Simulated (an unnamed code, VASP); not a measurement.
## CO2: VASP beside the unnamed code

Contents of INCAR:

```
ALGO = Normal
EDIFF = 1E-6
ENCUT = 520
GGA = PS
ISIF = 2
ISMEAR = 0
LASPH = True
LCHARG = False
LREAL = False
LWAVE = False
NBANDS = 44
NELM = 100
PREC = Accurate
SIGMA = 0.05
```

Contents of KPOINTS:

```
k-points
0
Gamma
  4 4 4
```

Contents of POSCAR:

```
CO2
1.0
    5.4809387015      0.0000000000      0.0000000000
    0.0000000000      5.7999351339      0.0000000000
    0.0000000000      0.0000000000      6.2349302689
C O
4 8
Direct
    0.0000000000      0.0000000000      0.0000000000
    0.5000000000      0.0000000000      0.5000000000
    0.5000000000      0.5000000000      0.0000000000
    0.0000000000      0.5000000000      0.5000000000
    0.1161576883      0.1161576883      0.1161576883
    0.3838423117      0.8838423117      0.6161576883
    0.6161576883      0.3838423117      0.8838423117
    0.8838423117      0.6161576883      0.3838423117
    0.8838423117      0.8838423117      0.8838423117
    0.6161576883      0.1161576883      0.3838423117
    0.3838423117      0.6161576883      0.1161576883
    0.1161576883      0.3838423117      0.6161576883
```

Input for the unnamed code:

```yaml
crystal:
  lattice:
    - [5.4809387015, 0.0, 0.0]
    - [0.0, 5.7999351339, 0.0]
    - [0.0, 0.0, 6.2349302689]
  atoms:
    - { symbol: C, position: [0.0, 0.0, 0.0] }
    - { symbol: C, position: [0.5, 0.0, 0.5] }
    - { symbol: C, position: [0.5, 0.5, 0.0] }
    - { symbol: C, position: [0.0, 0.5, 0.5] }
    - { symbol: O, position: [0.1161576883, 0.1161576883, 0.1161576883] }
    - { symbol: O, position: [0.3838423117, 0.8838423117, 0.6161576883] }
    - { symbol: O, position: [0.6161576883, 0.3838423117, 0.8838423117] }
    - { symbol: O, position: [0.8838423117, 0.6161576883, 0.3838423117] }
    - { symbol: O, position: [0.8838423117, 0.8838423117, 0.8838423117] }
    - { symbol: O, position: [0.6161576883, 0.1161576883, 0.3838423117] }
    - { symbol: O, position: [0.3838423117, 0.6161576883, 0.1161576883] }
    - { symbol: O, position: [0.1161576883, 0.3838423117, 0.6161576883] }
basis:
  ecutwfc: 520.0
kpoints:
  mp_grid: { grid: [4, 4, 4] }
hamiltonian:
  xc: pbesol
scf:
  occupations: { method: gaussian, width: 0.05 }
output:
  forces: true
  stress: true
  eigenvalues: true
```

Change from the starting cell: normal strain along x -0.0550, normal strain along z +0.0750.

Alike in both runs: task single point; functional PBEsol; k mesh 4 × 4 × 4; occupations gaussian, width 0.05 eV; no spin polarisation.

|  | VASP | unnamed code |
| --- | --- | --- |
| version | VASP 6.6.1 | unnamed code |
| potentials or method | VASP PAW PBE potentials, release 64 (C, O) | scalar-relativistic, plane waves, PAW |
| plane-wave cutoff (eV) | 520 | 520 |
| valence electrons in the cell | 64 | 64 |

VASP gave:

* gap on the k mesh at the Fermi level (eV): 6.51
* least direct gap on the mesh (eV): 6.51
* pressure (GPa): -0.9
* traceless stress, the component that is largest in VASP (GPa): -0.38
* rms of the force components (eV/Å): 0.134

Q: What did the unnamed code give for the same quantities?

A: gap on the k mesh at the Fermi level (eV): 6.54; least direct gap on the mesh (eV): 6.54; pressure (GPa): -2.4; traceless stress, the component that is largest in VASP (GPa): -0.61; rms of the force components (eV/Å): 0.448.

VASP's potentials were made for PBE, not for PBEsol. Atom by atom the forces differ by 0.314 eV/Å (rms over components). One of these differences is far larger than is usual between the two programs; its cause wasn't traced.

Noted on VASP's run: the standard files for N, O and F lose accuracy on very short bonds.

How long it took:

|  | VASP | unnamed code |
| --- | --- | --- |
| wall time | not given | 16 s |
| run on | 1 core | 2 threads |
| processor | Intel Xeon 6975P-C (Granite Rapids) | Arm Neoverse N1 |
| launch command | `mpirun -np 1 vasp_std > vasp.out` | `dft run input.yaml --threads 2 --pin off --max-ram 4096MiB --backend cpu --events-out ev --progress --plain --runs-dir out` |

Each run was timed once on a host shared with other jobs, which can slow it. A run may also have computed things that aren't shown. The unnamed code was a development build. These times show the scale of the cost.
